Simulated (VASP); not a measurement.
Runs of VASP 6.6.1 on ZrS2. The structure is that of space group P-3m1 (No. 164), or close to it. The cells are those of the table. 

| cell | gap on the mesh (eV) | pressure (GPa) | largest force (eV/Å) |
| --- | --- | --- | --- |
| a = 3.641, b = 3.641, c = 5.959 Å, angles 90.0, 90.0, 120.0°, 3 atoms | 0.97 | 1.3 | 0.34 |
| a = 3.537, b = 3.537, c = 5.789 Å, angles 90.0, 90.0, 120.0°, 3 atoms | 0.86 | 11.6 | 1.56 |
| a = 3.590, b = 3.590, c = 5.875 Å, angles 90.0, 90.0, 120.0°, 3 atoms | (b) | (a) | 0.91 |
| a = 3.691, b = 3.691, c = 6.041 Å, angles 90.0, 90.0, 120.0°, 3 atoms | 1.00 | -2.4 | 0.14 |
| a = 3.833, b = 3.833, c = 6.274 Å, angles 90.0, 90.0, 120.0°, 3 atoms | 1.03 | -9.9 | 1.24 |

Alike in all rows: task single point; level PBEsol; potentials or basis VASP PAW PBE potentials, release 64 (Zr_sv, S); no spin polarisation; k mesh 6 × 6 × 4; cutoff (eV) 500; smearing gaussian 0.01 eV.

Estimate the missing entries.

(a) 5.9; (b) 0.92.

Caveats: the PAW data sets were made with another functional, which shifts forces and pressure a little; this functional lacks dispersion, which binds layers or chains, so the pressure and a relaxed spacing across them are unreliable; the cell stands under pressure (at least some runs); the cell stands under tension (at least some runs).

A k mesh can miss the band edges, and the runs leave out spin-orbit coupling on Zr.

Run times: 5 timed runs behind this (PBEsol single point; inputs of 3 atoms) took 22 to 26 s of wall time each (median 25 s), on one MPI rank of Intel Xeon Platinum 8259CL (Skylake/Cascade Lake). Launch command: `mpirun -np 1 vasp_std > vasp.out`. The hosts were shared with other jobs.
